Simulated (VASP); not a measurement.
Li3ClO, 5 atoms in the cell. The structure is cubic, space group Pm-3m (No. 221). Conventional cell: a = 3.908 Å, b = 3.908 Å, c = 3.908 Å, α = 90.00°, β = 90.00°, γ = 90.00°. Within 2.6 Å of Li (site symmetry 4/mmm) lie 2 O at 1.95 Å. Within 3.6 Å of Cl (site symmetry m-3m) lie 12 Li at 2.76 Å and 8 O at 3.38 Å. O (site symmetry m-3m) has 6 Li at 1.95 Å within 2.6 Å. 

- Program: VASP 6.6.1
- Task: relaxation of cell and atoms
- Functional: PBEsol
- Potentials or basis: VASP PAW PBE potentials, release 64 (Li_sv, Cl, O)
- Cutoff: 750 eV
- k mesh: 6 × 6 × 6
- Occupations: gaussian, width 0.01 eV
- Spin: no spin polarisation
- Dipole correction: no
- Further INCAR settings: ALGO = Normal; EDIFF = 1e-07; IBRION = 2; EDIFFG = -0.005; NSW = 80; ISIF = 3

Potentials or basis: VASP PAW PBE potentials, release 64 (Li_sv, Cl, O).

Launch:

```bash
$ cat potpaw_PBE.64/Li_sv/POTCAR potpaw_PBE.64/Cl/POTCAR potpaw_PBE.64/O/POTCAR > POTCAR
$ mpirun -np 1 vasp_std > vasp.out
```

Hardware: 1 thread of Intel(R) Xeon(R) Processor (Emerald Rapids) (shared host).

Q: Estimate the wall time of this run.

A: It took 58 s on 1 thread of Intel(R) Xeon(R) Processor (Emerald Rapids), on a shared host, peak memory 0.22 GiB. Counts: scf iterations 33, k points 20, ion steps 3.
